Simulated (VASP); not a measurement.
Set up this calculation in VASP 6.6.1, as the native input.

```
Task                   : single point
Functional             : PBE
Potentials or basis    : VASP PAW PBE potentials, release 64 (Cs_sv, Lu, O)
Cutoff                 : 600 eV
k mesh                 : 2 × 2 × 2
Occupations            : gaussian, width 0.15 eV
Spin                   : no spin polarisation
Dipole correction      : no
Further INCAR settings : ALGO = Normal; EDIFF = 1e-06; NBANDS = 44
```

The structure of Cs3LuO3 lies in POSCAR:

```
Cs3LuO3
1.0
    5.5820954851      0.0000000000      0.0000000000
    0.0000000000      5.5820954851      0.0000000000
    0.0000000000      0.0000000000      5.5820954851
Cs Lu O
3 1 3
Direct
    0.0000000000      0.5000000000      0.0000000000
    0.0000000000      0.0000000000      0.5000000000
    0.5000000000      0.0000000000      0.0000000000
    0.5000000000      0.5000000000      0.5000000000
    0.5000000000      0.0000000000      0.5000000000
    0.5000000000      0.5000000000      0.0000000000
    0.0000000000      0.5000000000      0.5000000000
```

The cell was generated, and may not be a known phase.

These files were run (other wordings do the same):

INCAR

```
ALGO = Normal
EDIFF = 1E-6
ENCUT = 600
GGA = PE
GGA_COMPAT = False
ISIF = 2
ISMEAR = 0
LASPH = True
LCHARG = False
LREAL = False
LWAVE = False
NBANDS = 44
NELM = 120
PREC = Accurate
SIGMA = 0.15
```

KPOINTS

```
k-points
0
Gamma
  2 2 2
```

Potentials or basis: VASP PAW PBE potentials, release 64 (Cs_sv, Lu, O).

Command:

```sh
$ cat potpaw_PBE.64/Cs_sv/POTCAR potpaw_PBE.64/Lu/POTCAR potpaw_PBE.64/O/POTCAR > POTCAR
$ mpirun -np 1 vasp_std > vasp.out
```

It gave:

The pressure is 0.1 GPa and the band gap on the k mesh is 0.61 eV.

Caveat: the k points lie up to 0.56 Å⁻¹ apart; semilocal functionals underestimate gaps, and a narrow one can read as zero; spin-orbit coupling is left out, which moves the levels of the heavy elements.

It took 63 s on 1 thread of Intel Xeon 8481C, with other jobs on the host, peak memory 0.35 GiB.
